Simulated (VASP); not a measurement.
A run of VASP 6.6.1 is set up as follows.

Contents of POSCAR:

```
MgO
1.0
    0.0000000000      2.1229829251      2.1229829251
    2.1229829251      0.0000000000      2.1229829251
    2.1229829251      2.1229829251      0.0000000000
Mg O
1 1
Direct
    0.0000000000      0.0000000000      0.0000000000
    0.5000000000      0.5000000000      0.5000000000
```

The input INCAR.step1:

```
PREC = Accurate ; ENCUT = 920
ISMEAR = 0 ; SIGMA = 0.01
LREAL = F ; LASPH = T
NELM = 120 ; NBANDS = 15
GGA = PE ; ALGO = Normal
EDIFF = 1E-5 ; LWAVE = T
LCHARG = F ; GGA_COMPAT = F
```

The input INCAR.step2:

```
PREC = Accurate ; ENCUT = 920
EDIFF = 1E-6 ; ISMEAR = 0
SIGMA = 0.01 ; LREAL = F
LASPH = T ; NELM = 120
ALGO = Normal ; ISIF = 2
LWAVE = F ; LCHARG = F
METAGGA = R2SCAN ; LMIXTAU = T
NBANDS = 15 ; ISTART = 1
GGA_COMPAT = F
```

File KPOINTS:

```
regular mesh
0
Gamma
  8 8 8
```

Potentials or basis: VASP PAW PBE potentials, release 64 (Mg_sv, O).

Run with:

```sh
$ cat potpaw_PBE.64/Mg_sv/POTCAR potpaw_PBE.64/O/POTCAR > POTCAR
$ cp INCAR.step1 INCAR
$ mpirun -np 1 vasp_std > vasp.out
$ cp INCAR.step2 INCAR
$ mpirun -np 1 vasp_std > vasp.out
```

Task: Estimate the pressure.

Result: -4.1 GPa.

Task: What does it give for the band gap on the k mesh?

Result: 5.41 eV.

Caveat: the cell stands under tension; the PAW data sets were made with another functional, which shifts forces and pressure a little. r2SCAN opens gaps a little over a GGA but as a rule still falls short of measured ones.

Run time: the r2SCAN single point behind this (2 atoms in its input) took 96 s of wall time on one MPI rank of Intel Xeon Platinum 8259CL (Skylake/Cascade Lake). The host was shared, so the time is rough.
